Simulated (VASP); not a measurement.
# MgB2 (P6/mmm) in VASP: single point with PBEsol

Aim: the single point of MgB2 with PBEsol.

Program: VASP 6.6.1. These are calculated values, not measurements. Logs are shortened: lines on timing, memory, paths and dates and some standing lists are left out, and cuts for length are marked.

### Step 1. The cell of the first run

The structure is hexagonal, space group P6/mmm (No. 191). Conventional cell: a = 3.054 Å, b = 3.054 Å, c = 3.487 Å, α = 90.00°, β = 90.00°, γ = 120.00°. Within 3.3 Å of Mg (site symmetry 6/mmm) lie 12 B at 2.48 Å and 6 Mg at 3.05 Å. Within 2.3 Å of B (site symmetry -6m2) lie 3 B at 1.76 Å.

### Step 2. Single point, PBEsol

INCAR

```
SYSTEM = MgB2
ALGO = Normal
EDIFF = 1E-6
ENCUT = 600
GGA = PS
GGA_COMPAT = .False.
ISIF = 2
ISMEAR = -1
LASPH = .True.
LCHARG = .True.
LELF = .True.
LREAL = .False.
LVHAR = .True.
LWAVE = .False.
NBANDS = 11
NELM = 120
PREC = Accurate
SIGMA = 0.02
```

KPOINTS

```
k-points
0
Gamma
  15 15 11
  0 0 0
```

POSCAR

```
MgB2
1.0
    3.0538362532      0.0000000000      0.0000000000
   -1.5269181266      2.6446997743      0.0000000000
    0.0000000000      0.0000000000      3.4874117083
Mg B
1 2
Direct
    0.0000000000      0.0000000000      0.0000000000
    0.6666666667      0.3333333333      0.5000000000
    0.3333333333      0.6666666667      0.5000000000
```

Potentials or basis: VASP PAW PBE potentials, release 64 (Mg, B).

Command:

```bash
cat potpaw_PBE.64/Mg/POTCAR potpaw_PBE.64/B/POTCAR > POTCAR
mpirun -np 1 vasp_std > vasp.out
```

OUTCAR:

```text
SYSTEM = MgB2
   EDIFF = 1E-6
   ENCUT = 600
   GGA = PS
   ISIF = 2
   ISMEAR = -1
   LASPH = .True.
   LREAL = .False.
   NELM = 120
   PREC = Accurate

 ion  position               nearest neighbor table
   1  0.000  0.000  0.000-   2 2.48   3 2.48   2 2.48   3 2.48   2 2.48   2 2.48   3 2.48   3 2.48
                             2 2.48   2 2.48   3 2.48   3 2.48
   2  0.667  0.333  0.500-   3 1.76   3 1.76   3 1.76   1 2.48   1 2.48   1 2.48   1 2.48   1 2.48
                             1 2.48
   3  0.333  0.667  0.500-   2 1.76   2 1.76   2 1.76   1 2.48   1 2.48   1 2.48   1 2.48   1 2.48
                             1 2.48

  LATTYP: Found a hexagonal cell.
 ALAT       =     3.0538362532
 C/A-ratio  =     1.1419773096

  Lattice vectors:

 A1 = (   3.0538362532,   0.0000000000,   0.0000000000)
 A2 = (  -1.5269181266,   2.6446997743,   0.0000000000)
 A3 = (   0.0000000000,   0.0000000000,   3.4874117083)

Analysis of symmetry for initial positions (statically):
=====================================================================
 Subroutine PRICEL returns:
 Original cell was already a primitive cell.

 Routine SETGRP: Setting up the symmetry group for a
 hexagonal supercell.

 Subroutine GETGRP returns: Found 24 space group operations
 (whereof 24 operations were pure point group operations)
 out of a pool of 24 trial point group operations.

The static configuration has the point symmetry D_6h.

Analysis of symmetry for dynamics (positions and initial velocities):
=====================================================================
 Subroutine PRICEL returns:
 Original cell was already a primitive cell.

 Routine SETGRP: Setting up the symmetry group for a
 hexagonal supercell.

 Subroutine GETGRP returns: Found 24 space group operations
 (whereof 24 operations were pure point group operations)
 out of a pool of 24 trial point group operations.

The dynamic configuration has the point symmetry D_6h.

 Subroutine INISYM returns: Found 24 space group operations
 (whereof 24 operations are pure point group operations),
 and found     1 'primitive' translations

----------------------------------------------------------------------------------------

                                     Primitive cell

  volume of cell :      28.1660

  direct lattice vectors                    reciprocal lattice vectors
     3.053836253  0.000000000  0.000000000     0.327456981  0.189057376  0.000000000
    -1.526918127  2.644699774  0.000000000     0.000000000  0.378114752  0.000000000
     0.000000000  0.000000000  3.487411708     0.000000000  0.000000000  0.286745611

  length of vectors
     3.053836253  3.053836253  3.487411708     0.378114752  0.378114752  0.286745611

  position of ions in fractional coordinates (direct lattice)
     0.000000000  0.000000000  0.000000000
     0.666666667  0.333333333  0.500000000
     0.333333333  0.666666667  0.500000000

  ion indices of the primitive-cell ions
   primitive index   ion index
                 1           1
                 2           2
                 3           3

----------------------------------------------------------------------------------------

 KPOINTS: k-points

Automatic generation of k-mesh.
 Grid dimensions read from file:
 generate k-points for:   15   15   11

 Generating k-lattice:

  Cartesian coordinates                     Fractional coordinates (reciprocal lattice)
     0.021830465  0.012603825  0.000000000     0.066666667 -0.000000000  0.000000000
     0.000000000  0.025207650  0.000000000     0.000000000  0.066666667  0.000000000
     0.000000000  0.000000000  0.026067783     0.000000000  0.000000000  0.090909091

  Length of vectors
     0.025207650  0.025207650  0.026067783

  Shift w.r.t. Gamma in fractional coordinates (k-lattice)
     0.000000000  0.000000000  0.000000000

 Subroutine IBZKPT returns following result:
 ===========================================

 Found    162 irreducible k-points:

 Following reciprocal coordinates:
            Coordinates               Weight
  0.000000  0.000000  0.000000      1.000000
  0.066667 -0.000000  0.000000      6.000000
  0.133333  0.000000  0.000000      6.000000
  0.200000  0.000000  0.000000      6.000000
  0.266667  0.000000  0.000000      6.000000
  0.333333 -0.000000  0.000000      6.000000
[... 16 lines left out ...]
  0.333333  0.200000  0.000000     12.000000
  0.400000  0.200000  0.000000      6.000000
 [... further k-points ...]
   k-points           NKPTS =    162   k-points in BZ     NKDIM =    162   number of bands    NBANDS=     11
   number of dos      NEDOS =    301   number of ions     NIONS =      3
   total plane-waves  NPLWV =  16128
   dimension x,y,z NGX =    24 NGY =   24 NGZ =   28
   dimension x,y,z NGXF=    48 NGYF=   48 NGZF=   56
   ions per type =               1   2
   NGX,Y,Z   is equivalent  to a cutoff of  13.07, 13.07, 13.35 a.u.
   NGXF,Y,Z  is equivalent  to a cutoff of  26.13, 26.13, 26.70 a.u.
 SYSTEM =  MgB2
   PREC   = accura    normal or accurate (medium, high low for compatibility)
   ISTART =      0    job   : 0-new  1-cont  2-samecut
   ICHARG =      2    charge: 1-file 2-atom 10-const
   ISPIN  =      1    spin polarized calculation?
   LNONCOLLINEAR =      F non collinear calculations
   LSORBIT =      F    spin-orbit coupling
   LASPH  =      T    aspherical Exc in radial PAW
   ENCUT  =  600.0 eV  44.10 Ry    6.64 a.u.   6.10  6.10  6.97*2*pi/ulx,y,z
   NELM   =    120;   NELMIN=  2; NELMDL= -5     # of ELM steps
   EDIFF  = 0.1E-05   stopping-criterion for ELM
   LREAL  =      F    real-space projection
   EDIFFG = 0.1E-04   stopping-criterion for IOM
   NSW    =      0    number of steps for IOM
   IBRION =     -1    ionic relax: 0-MD 1-quasi-New 2-CG
   NFREE  =      0    steps in history (QN), initial steepest desc. (CG)
   ISIF   =      2    stress and relaxation
   ISYM   =      2    0-nonsym 1-usesym 2-fastsym
   POTIM  = 0.5000    time-step for ionic-motion
   TEBEG  =    0.0;   TEEND  =   0.0 temperature during run
   PSTRESS=    0.0 pullay stress
   NELECT =       8.0000    total number of electrons
   NUPDOWN=      -1.0000    fix difference up-down
   EMIN   =  10.00;   EMAX   =-10.00  energy-range for DOS
   EFERMI =   0.00;   METHOD = LEGACY
   ISMEAR =    -1;   SIGMA  =   0.02  broadening in eV -4-tet -1-fermi 0-gaus
   EFERMI_NEDOS =   21; number of points for ismear=-14 and -15
   IALGO  =     38    algorithm
   IMIX   =      4    mixing-type and parameters
     AMIX     =   0.40;   BMIX     =  1.00
     AMIX_MAG =   1.60;   BMIX_MAG =  1.00
  volume/ion in A,a.u.               =       9.39        63.36
  Fermi-wavevector in a.u.,A,eV,Ry     =   1.076126  2.033583 15.756182  1.158047
  Thomas-Fermi vector in A             =   2.212002
   LORBIT       =      0    0 simple, 1 ext, 2 COOP (PROOUT), +10 PAW based schemes
   GGA     = PS    functional components
   LHFCALC =     F    Hartree Fock is set to
   AEXX    =    0.0000 exact exchange contribution
   IVDW    =     0    specifies the selected vdW correction
   LEPSILON=     F    determine dielectric tensor
   LRPA    =     F    only Hartree local field effects (RPA)
 non-spin polarized calculation
  energy-cutoff  :      600.00
  volume of cell :       28.17
 maximum number of plane-waves:       957
   NGX = 13   NGY = 13   NGZ = 13

 number of electron       8.0000000 magnetization

 Free energy of the ion-electron system (eV)
  ---------------------------------------------------
  ext. energy  EPLUGINS =         0.00000000
  ---------------------------------------------------
  free energy    TOTEN  =       -16.22224832 eV

  energy without entropy =      -16.22086880  energy(sigma->0) =      -16.22155856

 E-fermi :   5.3707     XC(G=0): -11.1145

 val. band max:        5.3659677016   @ k =   0.4000   0.0000   0.4545
 cond. band min:       5.3708984456   @ k =   0.2667   0.2667   0.3636
 fundamental gap:      0.0049307441
 Fermi energy:         5.3706904981

 k-point     1 :       0.0000    0.0000    0.0000
  band No.  band energies     occupation
      1      -7.1734      2.00000
      2       2.4173      2.00000
      3       5.8053      0.00000
      4       5.8053      0.00000
      5       7.1203      0.00000
      6      11.8209      0.00000
      7      11.8209      0.00000
      8      13.8628      0.00000
      9      15.6259      0.00000
     10      18.2981      0.00000
     11      21.7885      0.00000

 k-point     2 :       0.0667   -0.0000    0.0000
  band No.  band energies     occupation
      1      -7.0948      2.00000
      2       2.4940      2.00000
      3       5.3983      0.40189
      4       5.6113      0.00001
      5       7.1872      0.00000
      6      11.7853      0.00000
      7      12.1749      0.00000
      8      14.0194      0.00000
      9      15.3381      0.00000
     10      18.6959      0.00000
     11      21.4247      0.00000

 k-point     3 :       0.1333    0.0000    0.0000
  band No.  band energies     occupation
      1      -6.8595      2.00000
      2       2.7230      2.00000
      3       4.3735      2.00000
      4       5.1439      1.99998
      5       7.3979      0.00000
      6      11.5668      0.00000
      7      13.1184      0.00000
      8      14.4622      0.00000
      9      14.5390      0.00000
     10      19.7498      0.00000
     11      20.6787      0.00000

 k-point     4 :       0.2000    0.0000    0.0000
  band No.  band energies     occupation
      1      -6.4694      2.00000
      2       3.0561      2.00000
      3       3.1007      2.00000
      4       4.5919      2.00000
      5       7.7453      0.00000
      6      11.2029      0.00000
      7      13.3865      0.00000
      8      14.4476      0.00000
      9      14.8683      0.00000
     10      20.0936      0.00000
     11      20.2517      0.00000

 k-point     5 :       0.2667    0.0000    0.0000
  band No.  band energies     occupation
      1      -5.9274      2.00000
      2       1.6517      2.00000
      3       3.6186      2.00000
      4       4.0769      2.00000
      5       8.2014      0.00000
      6      10.8430      0.00000
      7      12.0625      0.00000
      8      14.8193      0.00000
      9      16.0054      0.00000
     10      19.4065      0.00000
     11      20.0883      0.00000
[... 211 lines left out ...]
 k-point    21 :       0.2000    0.2000    0.0000
  band No.  band energies     occupation
      1      -5.0874      2.00000
      2       0.9102      2.00000
      3       1.9506      2.00000
      4       4.4165      2.00000
      5       9.1679      0.00000
      6      10.6889      0.00000
      7      12.9190      0.00000
      8      13.1433      0.00000
      9      16.5219      0.00000
     10      16.6878      0.00000
     11      18.6113      0.00000

 k-point    22 :       0.2667    0.2000    0.0000
  band No.  band energies     occupation
      1      -4.3381      2.00000
      2      -0.1128      2.00000
      3       1.3151      2.00000
      4       5.0995      2.00000
      5       9.6410      0.00000
      6       9.8567      0.00000
      7      12.4459      0.00000
      8      13.7387      0.00000
      9      15.7307      0.00000
     10      17.0726      0.00000
     11      18.1329      0.00000

 k-point    23 :       0.3333    0.2000    0.0000
  band No.  band energies     occupation
      1      -3.4680      2.00000
      2      -1.2457      2.00000
      3       1.0098      2.00000
      4       5.8104      0.00000
      5       8.6876      0.00000
      6      10.5808      0.00000
      7      11.9227      0.00000
      8      13.8241      0.00000
      9      15.2687      0.00000
     10      17.5553      0.00000
     11      18.4494      0.00000

 k-point    24 :       0.4000    0.2000    0.0000
  band No.  band energies     occupation
      1      -2.7234      2.00000
      2      -2.0893      2.00000
      3       0.9163      2.00000
      4       6.2098      0.00000
      5       8.2028      0.00000
      6      11.1726      0.00000
      7      11.4214      0.00000
      8      13.7680      0.00000
      9      15.1175      0.00000
     10      17.5524      0.00000
     11      19.4892      0.00000

 [... further k-points ...]
[... 5 lines left out ...]
  --------------------------------------------------------------------------------------
  -------------------------------------------------------------------------------------
  Total        0.2347322      0.2347322      0.2911627      0.0000000     -0.0000000      0.0000000
  in kB       13.3523552     13.3523552     16.5623113      0.0000000     -0.0000000      0.0000000
  external PRESSURE =      14.4223406 kB  Pullay stress =       0.0000000 kB

 VOLUME and BASIS-vectors are now :
 -----------------------------------------------------------------------------
  energy-cutoff  :      600.00
  volume of cell :       28.17
      direct lattice vectors                 reciprocal lattice vectors
     3.053836253  0.000000000  0.000000000     0.327456981  0.189057376  0.000000000
    -1.526918127  2.644699774  0.000000000     0.000000000  0.378114752  0.000000000
     0.000000000  0.000000000  3.487411708     0.000000000  0.000000000  0.286745611

 POSITION                                       TOTAL-FORCE (eV/Angst)
 -----------------------------------------------------------------------------------
      0.00000      0.00000      0.00000         0.000000      0.000000      0.000000
      1.52692      0.88157      1.74371        -0.000000      0.000000      0.000000
     -0.00000      1.76313      1.74371         0.000000     -0.000000      0.000000
 -----------------------------------------------------------------------------------
    total drift:                                0.000000     -0.000000      0.000000

  FREE ENERGIE OF THE ION-ELECTRON SYSTEM (eV)
  ---------------------------------------------------
  free  energy   TOTEN  =       -16.2222483228 eV

  energy  without entropy=      -16.2208687986  energy(sigma->0) =      -16.22155856
```

It took 25 s on 1 thread of Intel Xeon 8481C, shared host; peak memory 0.2 GiB.

What came out:

| Property | Result |
| --- | --- |
| Free energy | -16.2222 eV |
| Pressure | 1.4 GPa |
| Band gap on the k mesh | zero (bands 4 and 5 overlap by 3.83 eV) |

Stress tensor (GPa, compression positive):
```
1.34 0.00 0.00
0.00 1.34 0.00
0.00 0.00 1.66
```

Caveat: the PAW data sets were made with another functional, which shifts forces and pressure a little.
